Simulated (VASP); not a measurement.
# GaSb (P1) in VASP: single point with PBE

Aim: the single point of GaSb with PBE.

Everything below comes from runs of VASP 6.6.1. Logs are shortened: lines on timing, memory, paths and dates and some standing lists are left out, and cuts for length are marked.

## 1. The cell of the first run

The typed cell holds 2 atoms: a = 4.326 Å, b = 4.326 Å, c = 4.326 Å, α = 60.00°, β = 60.00°, γ = 60.00°.

## 2. Single point, PBE

File INCAR:

```
PREC = Accurate
ENCUT = 520
EDIFF = 1E-6
ISMEAR = 1
SIGMA = 0.02
LREAL = F
LASPH = T
NELM = 80
ALGO = Normal
ISIF = 2
LWAVE = F
LCHARG = F
GGA = PE
NBANDS = 16
```

File KPOINTS:

```
Automatic mesh
0
Gamma
  4 4 4
```

File POSCAR:

```
GaSb
1.0
    0.0000000000      3.0590000000      3.0590000000
    3.0590000000      0.0000000000      3.0590000000
    3.0590000000      3.0590000000      0.0000000000
Ga Sb
1 1
Direct
    0.0005400000      0.0033200000      0.0072200000
    0.2630890422      0.2278909578      0.2437309578
```

Potentials or basis: VASP PAW PBE potentials, release 64 (Ga_d, Sb).

On the command line:

```bash
$ cat potpaw_PBE.64/Ga_d/POTCAR potpaw_PBE.64/Sb/POTCAR > POTCAR
$ mpirun -np 1 vasp_std > vasp.out
```

OUTCAR:

```text
PREC = Accurate
   ENCUT = 520
   EDIFF = 1E-6
   ISMEAR = 1
   LREAL = F
   LASPH = T
   NELM = 80
   ISIF = 2
   GGA = PE

 ion  position               nearest neighbor table
   1  0.001  0.003  0.007-   2 2.56   2 2.61   2 2.70   2 2.74
   2  0.263  0.228  0.244-   1 2.56   1 2.61   1 2.70   1 2.74

  LATTYP: Found a face centered cubic cell.
 ALAT       =     6.1180000000

  Lattice vectors:

 A1 = (   0.0000000000,   3.0590000000,   3.0590000000)
 A2 = (   3.0590000000,   0.0000000000,   3.0590000000)
 A3 = (   3.0590000000,   3.0590000000,   0.0000000000)

Analysis of symmetry for initial positions (statically):
[... 5 lines left out ...]
 face centered cubic supercell.

 Subroutine GETGRP returns: Found  1 space group operations
 (whereof  1 operations were pure point group operations)
 out of a pool of 48 trial point group operations.

The static configuration has the point symmetry C_1 .

Analysis of symmetry for dynamics (positions and initial velocities):
[... 5 lines left out ...]
 face centered cubic supercell.

 Subroutine GETGRP returns: Found  1 space group operations
 (whereof  1 operations were pure point group operations)
 out of a pool of 48 trial point group operations.

The dynamic configuration has the point symmetry C_1 .

 Subroutine INISYM returns: Found  1 space group operations
 (whereof  1 operations are pure point group operations),
 and found     1 'primitive' translations

----------------------------------------------------------------------------------------

                                     Primitive cell

  volume of cell :      57.2491

  direct lattice vectors                    reciprocal lattice vectors
     0.000000000  3.059000000  3.059000000    -0.163452109  0.163452109  0.163452109
     3.059000000  0.000000000  3.059000000     0.163452109 -0.163452109  0.163452109
     3.059000000  3.059000000  0.000000000     0.163452109  0.163452109 -0.163452109

  length of vectors
     4.326079287  4.326079287  4.326079287     0.283107357  0.283107357  0.283107357

  position of ions in fractional coordinates (direct lattice)
     0.000540000  0.003320000  0.007220000
     0.263089042  0.227890958  0.243730958

  ion indices of the primitive-cell ions
   primitive index   ion index
                 1           1
                 2           2
[... 59 lines left out ...]
   ions per type =               1   1
   NGX,Y,Z   is equivalent  to a cutoff of  12.30, 12.30, 12.30 a.u.
   NGXF,Y,Z  is equivalent  to a cutoff of  24.59, 24.59, 24.59 a.u.
 SYSTEM =  unknown system
   PREC   = accura    normal or accurate (medium, high low for compatibility)
   ISTART =      0    job   : 0-new  1-cont  2-samecut
   ICHARG =      2    charge: 1-file 2-atom 10-const
   ISPIN  =      1    spin polarized calculation?
   LNONCOLLINEAR =      F non collinear calculations
   LSORBIT =      F    spin-orbit coupling
   LASPH  =      T    aspherical Exc in radial PAW
   ENCUT  =  520.0 eV  38.22 Ry    6.18 a.u.   8.04  8.04  8.04*2*pi/ulx,y,z
   NELM   =     80;   NELMIN=  2; NELMDL= -5     # of ELM steps
   EDIFF  = 0.1E-05   stopping-criterion for ELM
   LREAL  =      F    real-space projection
   EDIFFG = 0.1E-04   stopping-criterion for IOM
   NSW    =      0    number of steps for IOM
   IBRION =     -1    ionic relax: 0-MD 1-quasi-New 2-CG
   NFREE  =      0    steps in history (QN), initial steepest desc. (CG)
   ISIF   =      2    stress and relaxation
   ISYM   =      2    0-nonsym 1-usesym 2-fastsym
   POTIM  = 0.5000    time-step for ionic-motion
   TEBEG  =    0.0;   TEEND  =   0.0 temperature during run
   PSTRESS=    0.0 pullay stress
   NELECT =      18.0000    total number of electrons
   NUPDOWN=      -1.0000    fix difference up-down
   EMIN   =  10.00;   EMAX   =-10.00  energy-range for DOS
   EFERMI =   0.00;   METHOD = LEGACY
   ISMEAR =     1;   SIGMA  =   0.02  broadening in eV -4-tet -1-fermi 0-gaus
   EFERMI_NEDOS =   21; number of points for ismear=-14 and -15
   IALGO  =     38    algorithm
   IMIX   =      4    mixing-type and parameters
     AMIX     =   0.40;   BMIX     =  1.00
     AMIX_MAG =   1.60;   BMIX_MAG =  1.00
  volume/ion in A,a.u.               =      28.62       193.17
  Fermi-wavevector in a.u.,A,eV,Ry     =   1.113208  2.103657 16.860766  1.239231
  Thomas-Fermi vector in A             =   2.249790
   LORBIT       =      0    0 simple, 1 ext, 2 COOP (PROOUT), +10 PAW based schemes
   GGA     = PE    functional components
   LHFCALC =     F    Hartree Fock is set to
   AEXX    =    0.0000 exact exchange contribution
   IVDW    =     0    specifies the selected vdW correction
   LEPSILON=     F    determine dielectric tensor
   LRPA    =     F    only Hartree local field effects (RPA)
 non-spin polarized calculation
 Methfessel and Paxton  Order N= 1 SIGMA  =   0.02
  energy-cutoff  :      520.00
  volume of cell :       57.25
 maximum number of plane-waves:      1572
   NGX = 17   NGY = 17   NGZ = 17

 number of electron      18.0000001 magnetization

 Free energy of the ion-electron system (eV)
  ---------------------------------------------------
  ext. energy  EPLUGINS =         0.00000000
  ---------------------------------------------------
  free energy    TOTEN  =        -7.09813029 eV

  energy without entropy =       -7.09814841  energy(sigma->0) =       -7.09813633

 E-fermi :   4.9969     XC(G=0):  -9.0608

 val. band max:        4.9801112064   @ k =   0.0000   0.0000   0.0000
 cond. band min:       5.1090461238   @ k =   0.0000   0.5000   0.0000
 fundamental gap:      0.1289349175
 Fermi energy:         4.9969488505

 k-point     1 :       0.0000    0.0000    0.0000
  band No.  band energies     occupation
      1     -10.1750      2.00000
      2     -10.1658      2.00000
      3     -10.1575      2.00000
      4     -10.1154      2.00000
      5     -10.1150      2.00000
      6      -6.5756      2.00000
[... 433 lines left out ...]
      3     -10.1447      2.00000
      4     -10.1205      2.00000
      5     -10.1137      2.00000
      6      -4.6163      2.00000
[... 8 lines left out ...]
     15      14.8793      0.00000
     16      15.3666      0.00000

 [... further k-points ...]
[... 5 lines left out ...]
  --------------------------------------------------------------------------------------
  -------------------------------------------------------------------------------------
  Total        1.2267973      1.2697747      1.2648160      0.3129182      0.9414310      0.1100845
  in kB       34.3332529     35.5360221     35.3972486      8.7573553     26.3469676      3.0808333
  external PRESSURE =      35.0888412 kB  Pullay stress =       0.0000000 kB

 VOLUME and BASIS-vectors are now :
 -----------------------------------------------------------------------------
  energy-cutoff  :      520.00
  volume of cell :       57.25
      direct lattice vectors                 reciprocal lattice vectors
     0.000000000  3.059000000  3.059000000    -0.163452109  0.163452109  0.163452109
     3.059000000  0.000000000  3.059000000     0.163452109 -0.163452109  0.163452109
     3.059000000  3.059000000  0.000000000     0.163452109  0.163452109 -0.163452109

 POSITION                                       TOTAL-FORCE (eV/Angst)
 -----------------------------------------------------------------------------------
      0.03224      0.02374      0.01181        -0.926931     -0.154504     -0.320076
      1.44269      1.55036      1.50191         0.926931      0.154504      0.320076
 -----------------------------------------------------------------------------------
    total drift:                               -0.000066     -0.000222      0.000082

  FREE ENERGIE OF THE ION-ELECTRON SYSTEM (eV)
  ---------------------------------------------------
  free  energy   TOTEN  =        -7.0981302897 eV

  energy  without entropy=       -7.0981484081  energy(sigma->0) =       -7.09813633
```

OSZICAR:

```text
N       E                     dE             d eps       ncg     rms          rms(c)
DAV:   1     0.829621788880E+02    0.82962E+02   -0.85116E+03  1152   0.138E+03
DAV:   2    -0.540087224558E+00   -0.83502E+02   -0.80062E+02  1384   0.302E+02
DAV:   3    -0.704298871811E+01   -0.65029E+01   -0.64900E+01  1272   0.649E+01
DAV:   4    -0.716175916454E+01   -0.11877E+00   -0.11875E+00  1560   0.101E+01
DAV:   5    -0.716428387571E+01   -0.25247E-02   -0.25247E-02  1328   0.131E+00    0.325E+00
DAV:   6    -0.711090821024E+01    0.53376E-01   -0.72022E-02  1688   0.407E+00    0.196E+00
DAV:   7    -0.709588747001E+01    0.15021E-01   -0.48969E-02  1416   0.170E+00    0.394E-01
DAV:   8    -0.709740738180E+01   -0.15199E-02   -0.53442E-03  1528   0.799E-01    0.104E-01
DAV:   9    -0.709804655162E+01   -0.63917E-03   -0.86219E-04  1256   0.234E-01    0.338E-02
DAV:  10    -0.709810101963E+01   -0.54468E-04   -0.52949E-05  1568   0.476E-02    0.958E-03
DAV:  11    -0.709812930184E+01   -0.28282E-04   -0.36874E-05  1280   0.415E-02    0.727E-03
DAV:  12    -0.709813045677E+01   -0.11549E-05   -0.21316E-06  1560   0.974E-03    0.797E-04
DAV:  13    -0.709813028966E+01    0.16711E-06   -0.80542E-08   992   0.308E-03
   1 F= -.70981303E+01 E0= -.70981363E+01  d E =0.181185E-04
```

stdout:

```text
POSCAR found type information on POSCAR GaSb
 POSCAR found :  2 types and       2 ions
 scaLAPACK will be used
 LDA part: xc-table for (Slater+PW92), standard interpolation
 POSCAR, INCAR and KPOINTS ok, starting setup
 FFT: planning ... GRIDC
 FFT: planning ... GRID_SOFT
 FFT: planning ... GRID
 WAVECAR not read
 entering main loop
```

Run time: 42 s. Hardware: 1 thread of Intel Xeon 8259CL, shared host; peak memory 0.19 GiB.

What came out:

| Property | Result |
| --- | --- |
| Free energy | -7.0981 eV |
| Pressure | 3.5 GPa |
| Largest force | 0.993 eV/Å |
| Band gap on the k mesh | 0.13 eV, indirect (least direct gap 0.27 eV) |

Forces in eV/Å, atoms in the order of the input:
```
Ga  -0.927 -0.155 -0.320
Sb   0.927  0.155  0.320
```

Stress tensor (GPa, compression positive):
```
3.43 0.88 0.31
0.88 3.55 2.63
0.31 2.63 3.54
```

Levels at points of the mesh, in eV from the valence-band top:
```tsv
k point	band 6	band 7	band 8	band 9	band 10	band 11	band 12	band 13
(0.00, 0.00, 0.00)	-11.56	-0.46	-0.07	0.00	0.27	2.44	2.65	3.00
(0.50, 0.00, 0.00)	-9.88	-6.60	-1.46	-0.96	0.42	3.32	4.08	6.43
(0.00, 0.50, 0.00)	-10.04	-6.13	-1.47	-1.05	0.13	3.28	3.86	6.29
(0.00, 0.00, 0.50)	-10.00	-6.28	-1.51	-0.97	0.22	3.23	3.98	6.33
(0.50, 0.50, 0.50)	-9.81	-6.78	-1.37	-1.03	0.53	3.48	4.02	6.48
(0.50, 0.50, 0.00)	-9.10	-6.92	-2.68	-2.60	0.79	1.17	8.55	8.69
(0.00, 0.50, 0.50)	-9.13	-6.84	-2.79	-2.54	0.67	1.31	8.40	8.82
(0.50, 0.00, 0.50)	-9.10	-6.93	-2.64	-2.62	0.81	1.15	8.60	8.64
```

Caveat: the k points lie up to 0.44 Å⁻¹ apart; spin-orbit coupling is left out, which moves the levels of the heavy elements. A k mesh can miss the band edges.
